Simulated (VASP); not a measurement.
# NbP (Cm) in VASP: single point with PBE

Aim: the single point of NbP with PBE.

All numbers are computed with VASP 6.6.1; they aren't measurements. Logs are shortened: lines on timing, memory, paths and dates and some standing lists are left out, and cuts for length are marked.

### 1 The cell of the first run

It takes space group Cm (No. 8, monoclinic). Conventional cell: a = 11.908 Å, b = 3.347 Å, c = 3.347 Å, α = 90.00°, β = 106.32°, γ = 90.00°. Within 3.4 Å of Nb (site symmetry m) lie 6 P at 2.52 to 2.57 Å and 8 Nb at 3.26 to 3.37 Å. Within 3.1 Å of Nb (site symmetry m) lie 6 P at 2.33 to 2.79 Å. Within 3.5 Å of P (site symmetry m) lie 6 Nb at 2.50 to 2.59 Å and 8 P at 3.17 to 3.47 Å. Within 3.5 Å of P (site symmetry m) lie 6 Nb at 2.33 to 2.79 Å and 8 P at 3.17 to 3.47 Å.

### 2 Single point, PBE (atoms displaced along a vibrational mode)

INCAR

```
PREC     = Accurate       # precision mode
ENCUT    = 520            # plane-wave cutoff, eV
EDIFF    = 1E-6           # SCF threshold, eV
ISMEAR   = 0              # smearing method
SIGMA    = 0.15           # smearing width, eV
LREAL    = F              # projectors in reciprocal space
LASPH    = T              # aspherical terms in the spheres
NELM     = 80             # most SCF steps
ALGO     = Fast           # electronic algorithm
ISIF     = 2              # what is computed and relaxed
LWAVE    = F              # write WAVECAR
LCHARG   = F              # write CHGCAR
GGA      = PE             # functional
NBANDS   = 46             # bands
```

KPOINTS

```
Automatic mesh
0
Gamma
  14 14 4
```

POSCAR

```
NbP
1.0
    0.0000000000     -3.3470468457      0.0000000000
   -3.3470468457      0.0000000000      0.0000000000
    0.0000000000      0.0000000000    -11.4279644616
Nb P
4 4
Direct
    0.0000000000      0.0041501913      0.2499653172
    0.5000000000      0.5041501913      0.7499653172
    1.0000000000      0.4723015644      0.4999653172
    0.5000000000     -0.0276984356      0.9999653172
    0.5000000000      0.4922060470      0.1674061078
    0.0000000000      0.9922060470      0.6674061078
    0.5000000000      0.0784273457      0.4174061078
    0.0000000000      0.5784273457      0.9174061078
```

Potentials or basis: VASP PAW PBE potentials, release 64 (Nb_sv, P).

On the command line:

```bash
> cat potpaw_PBE.64/Nb_sv/POTCAR potpaw_PBE.64/P/POTCAR > POTCAR
> mpirun -np 1 vasp_std > vasp.out
```

OUTCAR:

```text
PREC = Accurate
   ENCUT = 520
   EDIFF = 1E-6
   ISMEAR = 0
   LREAL = F
   LASPH = T
   NELM = 80
   ISIF = 2
   GGA = PE

 ion  position               nearest neighbor table
   1  0.000  0.004  0.250-   5 2.52   5 2.52   7 2.55   7 2.55   5 2.57   5 2.57
   2  0.500  0.504  0.750-   6 2.52   6 2.52   8 2.55   8 2.55   6 2.57   6 2.57
   3  0.000  0.472  0.500-   7 2.33   7 2.33   6 2.50   6 2.59   7 2.79   7 2.79
   4  0.500  0.972  1.000-   8 2.33   8 2.33   5 2.50   5 2.59   8 2.79   8 2.79
   5  0.500  0.492  0.167-   4 2.50   1 2.52   1 2.52   1 2.57   1 2.57   4 2.59
   6  0.000  0.992  0.667-   3 2.50   2 2.52   2 2.52   2 2.57   2 2.57   3 2.59
   7  0.500  0.078  0.417-   3 2.33   3 2.33   1 2.55   1 2.55   3 2.79   3 2.79
   8  0.000  0.578  0.917-   4 2.33   4 2.33   2 2.55   2 2.55   4 2.79   4 2.79

  LATTYP: Found a simple tetragonal cell.
 ALAT       =     3.3470468457
 C/A-ratio  =     3.4143425498

  Lattice vectors:

 A1 = (   0.0000000000,  -3.3470468457,   0.0000000000)
 A2 = (  -3.3470468457,   0.0000000000,   0.0000000000)
 A3 = (   0.0000000000,   0.0000000000, -11.4279644616)

Analysis of symmetry for initial positions (statically):
=====================================================================
 Subroutine PRICEL returns following result:

  LATTYP: Found a body centered tetragonal cell.
 ALAT       =     3.3470468457
 C/A-ratio  =     3.4143425498

  Lattice vectors:

 A1 = (  -1.6735234228,   1.6735234228,  -5.7139822308)
 A2 = (   1.6735234228,  -1.6735234228,  -5.7139822308)
 A3 = (  -1.6735234228,  -1.6735234228,   5.7139822308)

   2 primitive cells build up your supercell.

 Routine SETGRP: Setting up the symmetry group for a
 simple tetragonal supercell.

 Subroutine GETGRP returns: Found  2 space group operations
 (whereof  2 operations were pure point group operations)
 out of a pool of 16 trial point group operations.

The static configuration has the point symmetry C_1h.

Analysis of symmetry for dynamics (positions and initial velocities):
=====================================================================
 Subroutine PRICEL returns following result:

  LATTYP: Found a body centered tetragonal cell.
 ALAT       =     3.3470468457
 C/A-ratio  =     3.4143425498

  Lattice vectors:

 A1 = (  -1.6735234228,   1.6735234228,  -5.7139822308)
 A2 = (   1.6735234228,  -1.6735234228,  -5.7139822308)
 A3 = (  -1.6735234228,  -1.6735234228,   5.7139822308)

   2 primitive cells build up your supercell.

 Routine SETGRP: Setting up the symmetry group for a
 simple tetragonal supercell.

 Subroutine GETGRP returns: Found  2 space group operations
 (whereof  2 operations were pure point group operations)
 out of a pool of 16 trial point group operations.

The dynamic configuration has the point symmetry C_1h.

 Subroutine INISYM returns: Found  2 space group operations
 (whereof  2 operations are pure point group operations),
 and found     2 'primitive' translations

----------------------------------------------------------------------------------------

                                     Primitive cell

  volume of cell :      64.0122

  direct lattice vectors                    reciprocal lattice vectors
    -1.673523423  1.673523423 -5.713982231    -0.298770841 -0.000000000 -0.087504647
     1.673523423 -1.673523423 -5.713982231     0.000000000 -0.298770841 -0.087504647
    -1.673523423 -1.673523423  5.713982231    -0.298770841 -0.298770841  0.000000000

  length of vectors
     6.184735583  6.184735583  6.184735583     0.311321504  0.311321504  0.422525775

  position of ions in fractional coordinates (direct lattice)
     0.254115508  0.249965317  0.004150191
     0.972266882  0.499965317  0.472301564
     0.659612155  0.667406108  0.992206047
     0.495833453  0.917406108  0.578427346

  ion indices of the primitive-cell ions
   primitive index   ion index
                 1           1
                 2           3
                 3           6
                 4           7

----------------------------------------------------------------------------------------

 KPOINTS: Automatic mesh

Automatic generation of k-mesh.
 Grid dimensions read from file:
 generate k-points for:   14   14    4

 Generating k-lattice:

  Cartesian coordinates                     Fractional coordinates (reciprocal lattice)
     0.000000000 -0.021340774  0.000000000     0.071428571  0.000000000  0.000000000
    -0.021340774  0.000000000  0.000000000     0.000000000  0.071428571  0.000000000
     0.000000000  0.000000000 -0.021876162     0.000000000  0.000000000  0.250000000

  Length of vectors
     0.021340774  0.021340774  0.021876162

  Shift w.r.t. Gamma in fractional coordinates (k-lattice)
     0.000000000  0.000000000  0.000000000

 Subroutine IBZKPT returns following result:
 ===========================================

 Found    240 irreducible k-points:

 Following reciprocal coordinates:
            Coordinates               Weight
  0.000000  0.000000  0.000000      1.000000
  0.071429  0.000000  0.000000      2.000000
  0.000000  0.071429  0.000000      2.000000
  0.142857  0.000000  0.000000      2.000000
  0.000000  0.142857  0.000000      2.000000
  0.214286  0.000000  0.000000      2.000000
[... 16 lines left out ...]
  0.357143  0.071429  0.000000      4.000000
 -0.071429  0.357143  0.000000      4.000000
 [... further k-points ...]
   k-points           NKPTS =    240   k-points in BZ     NKDIM =    240   number of bands    NBANDS=     46
   number of dos      NEDOS =    301   number of ions     NIONS =      8
   total plane-waves  NPLWV =  70560
   dimension x,y,z NGX =    28 NGY =   28 NGZ =   90
   dimension x,y,z NGXF=    56 NGYF=   56 NGZF=  180
   ions per type =               4   4
   NGX,Y,Z   is equivalent  to a cutoff of  13.91, 13.91, 13.09 a.u.
   NGXF,Y,Z  is equivalent  to a cutoff of  27.81, 27.81, 26.19 a.u.
 SYSTEM =  unknown system
   PREC   = accura    normal or accurate (medium, high low for compatibility)
   ISTART =      0    job   : 0-new  1-cont  2-samecut
   ICHARG =      2    charge: 1-file 2-atom 10-const
   ISPIN  =      1    spin polarized calculation?
   LNONCOLLINEAR =      F non collinear calculations
   LSORBIT =      F    spin-orbit coupling
   LASPH  =      T    aspherical Exc in radial PAW
   ENCUT  =  520.0 eV  38.22 Ry    6.18 a.u.   6.22  6.22 21.25*2*pi/ulx,y,z
   NELM   =     80;   NELMIN=  2; NELMDL= -5     # of ELM steps
   EDIFF  = 0.1E-05   stopping-criterion for ELM
   LREAL  =      F    real-space projection
   EDIFFG = 0.1E-04   stopping-criterion for IOM
   NSW    =      0    number of steps for IOM
   IBRION =     -1    ionic relax: 0-MD 1-quasi-New 2-CG
   NFREE  =      0    steps in history (QN), initial steepest desc. (CG)
   ISIF   =      2    stress and relaxation
   ISYM   =      2    0-nonsym 1-usesym 2-fastsym
   POTIM  = 0.5000    time-step for ionic-motion
   TEBEG  =    0.0;   TEEND  =   0.0 temperature during run
   PSTRESS=    0.0 pullay stress
   NELECT =      72.0000    total number of electrons
   NUPDOWN=      -1.0000    fix difference up-down
   EMIN   =  10.00;   EMAX   =-10.00  energy-range for DOS
   EFERMI =   0.00;   METHOD = LEGACY
   ISMEAR =     0;   SIGMA  =   0.15  broadening in eV -4-tet -1-fermi 0-gaus
   EFERMI_NEDOS =   21; number of points for ismear=-14 and -15
   IALGO  =     68    algorithm
   IMIX   =      4    mixing-type and parameters
     AMIX     =   0.40;   BMIX     =  1.00
     AMIX_MAG =   1.60;   BMIX_MAG =  1.00
  volume/ion in A,a.u.               =      16.00       107.99
  Fermi-wavevector in a.u.,A,eV,Ry     =   1.351310  2.553605 24.844748  1.826037
  Thomas-Fermi vector in A             =   2.478742
   LORBIT       =      0    0 simple, 1 ext, 2 COOP (PROOUT), +10 PAW based schemes
   GGA     = PE    functional components
   LHFCALC =     F    Hartree Fock is set to
   AEXX    =    0.0000 exact exchange contribution
   IVDW    =     0    specifies the selected vdW correction
   LEPSILON=     F    determine dielectric tensor
   LRPA    =     F    only Hartree local field effects (RPA)
 non-spin polarized calculation
 RMM-DIIS sequential band-by-band and
 Gauss-broadening in eV      SIGMA  =   0.15
  energy-cutoff  :      520.00
  volume of cell :      128.02
 maximum number of plane-waves:      3480
 NGX is ok and might be reduce to    28

 number of electron      71.9999995 magnetization

 Free energy of the ion-electron system (eV)
  ---------------------------------------------------
  ext. energy  EPLUGINS =         0.00000000
  ---------------------------------------------------
  free energy    TOTEN  =       -69.52287581 eV

  energy without entropy =      -69.50926206  energy(sigma->0) =      -69.51606894

 E-fermi :  10.7337     XC(G=0): -12.0009

 val. band max:       10.7169733274   @ k =   0.2143   0.2143   0.0000
 cond. band min:      10.7389124330   @ k =   0.0000   0.5000   0.2500
 fundamental gap:      0.0219391056
 Fermi energy:        10.7336915106

 k-point     1 :       0.0000    0.0000    0.0000
  band No.  band energies     occupation
      1     -44.2980      2.00000
      2     -44.2955      2.00000
      3     -44.1453      2.00000
      4     -44.1427      2.00000
      5     -20.5434      2.00000
      6     -20.3973      2.00000
[... 38 lines left out ...]
     45      13.8832      0.00000
     46      14.1443      0.00000

 k-point     2 :       0.0714    0.0000    0.0000
  band No.  band energies     occupation
      1     -44.2971      2.00000
      2     -44.2947      2.00000
      3     -44.1444      2.00000
      4     -44.1419      2.00000
      5     -20.5396      2.00000
      6     -20.3977      2.00000
[... 38 lines left out ...]
     45      13.9980      0.00000
     46      14.2647      0.00000

 k-point     3 :       0.0000    0.0714    0.0000
  band No.  band energies     occupation
      1     -44.2971      2.00000
      2     -44.2947      2.00000
      3     -44.1444      2.00000
      4     -44.1419      2.00000
      5     -20.5401      2.00000
      6     -20.3998      2.00000
[... 38 lines left out ...]
     45      14.0069      0.00000
     46      14.1278      0.00000

 k-point     4 :       0.1429    0.0000    0.0000
  band No.  band energies     occupation
      1     -44.2944      2.00000
      2     -44.2922      2.00000
      3     -44.1419      2.00000
      4     -44.1396      2.00000
      5     -20.5297      2.00000
      6     -20.4321      2.00000
[... 920 lines left out ...]
     45      13.6639      0.00000
     46      14.0955      0.00000

 k-point    23 :       0.3571    0.0714    0.0000
  band No.  band energies     occupation
      1     -44.2813      2.00000
      2     -44.2803      2.00000
      3     -44.1298      2.00000
      4     -44.1288      2.00000
      5     -20.6036      2.00000
      6     -20.5999      2.00000
[... 38 lines left out ...]
     45      13.4948      0.00000
     46      13.6491      0.00000

 k-point    24 :      -0.0714    0.3571    0.0000
  band No.  band energies     occupation
      1     -44.2823      2.00000
      2     -44.2813      2.00000
      3     -44.1296      2.00000
      4     -44.1285      2.00000
      5     -20.5324      2.00000
      6     -20.5294      2.00000
[... 38 lines left out ...]
     45      13.7703      0.00000
     46      14.4712      0.00000

 [... further k-points ...]
[... 5 lines left out ...]
  --------------------------------------------------------------------------------------
  -------------------------------------------------------------------------------------
  Total        1.2826918      5.5448013      1.5457072      0.0000000      0.0000000      2.4181363
  in kB       16.0524169     69.3911529     19.3439586      0.0000000      0.0000000     30.2620880
  external PRESSURE =      34.9291761 kB  Pullay stress =       0.0000000 kB

 VOLUME and BASIS-vectors are now :
 -----------------------------------------------------------------------------
  energy-cutoff  :      520.00
  volume of cell :      128.02
      direct lattice vectors                 reciprocal lattice vectors
     0.000000000 -3.347046846  0.000000000     0.000000000 -0.298770841  0.000000000
    -3.347046846  0.000000000  0.000000000    -0.298770841  0.000000000  0.000000000
     0.000000000  0.000000000-11.427964462     0.000000000  0.000000000 -0.087504647

 POSITION                                       TOTAL-FORCE (eV/Angst)
 -----------------------------------------------------------------------------------
     -0.01389      0.00000     -2.85659         0.475807      0.000000     -0.252308
     -1.68741     -1.67352     -8.57058         0.475807     -0.000000     -0.252308
     -1.58082      0.00000     -5.71359        -3.269225      0.000000     -0.776902
     -3.25434     -1.67352    -11.42757        -3.269225     -0.000000     -0.776902
     -1.64744     -1.67352     -1.91311        -0.252946      0.000000      0.000112
     -3.32096      0.00000     -7.62709        -0.252946      0.000000      0.000112
     -0.26250     -1.67352     -4.77010         3.046365      0.000000      1.029099
     -1.93602      0.00000    -10.48408         3.046365      0.000000      1.029099
 -----------------------------------------------------------------------------------
    total drift:                                0.001715     -0.000000      0.000310

  FREE ENERGIE OF THE ION-ELECTRON SYSTEM (eV)
  ---------------------------------------------------
  free  energy   TOTEN  =       -69.5228758137 eV

  energy  without entropy=      -69.5092620644  energy(sigma->0) =      -69.51606894
```

Run time: 1.8 h. Hardware: 1 thread of Oxide Virtual Turin-like, shared host; peak memory 0.97 GiB.

What came out:

- Free energy: -69.5229 eV
- Pressure: 3.5 GPa
- Largest force: 3.360 eV/Å
- Band gap on the k mesh: zero (bands 36 and 37 overlap by 0.19 eV)

Forces on the atoms (eV/Å):
```
Nb   0.476  0.000 -0.252
Nb   0.476  0.000 -0.252
Nb  -3.269  0.000 -0.777
Nb  -3.269  0.000 -0.777
P   -0.253  0.000  0.000
P   -0.253  0.000  0.000
P    3.046  0.000  1.029
P    3.046  0.000  1.029
```

Caveat: the cell differs from its parent crystal (atoms displaced along a vibrational mode); the stress differs along the axes, from 2 to 7 GPa; forces of over 1 eV/Å act on the atoms, so gaps and moduli don't describe the material at rest.

The gap in the log of VASP goes by the Fermi energy; the results here count the filled bands.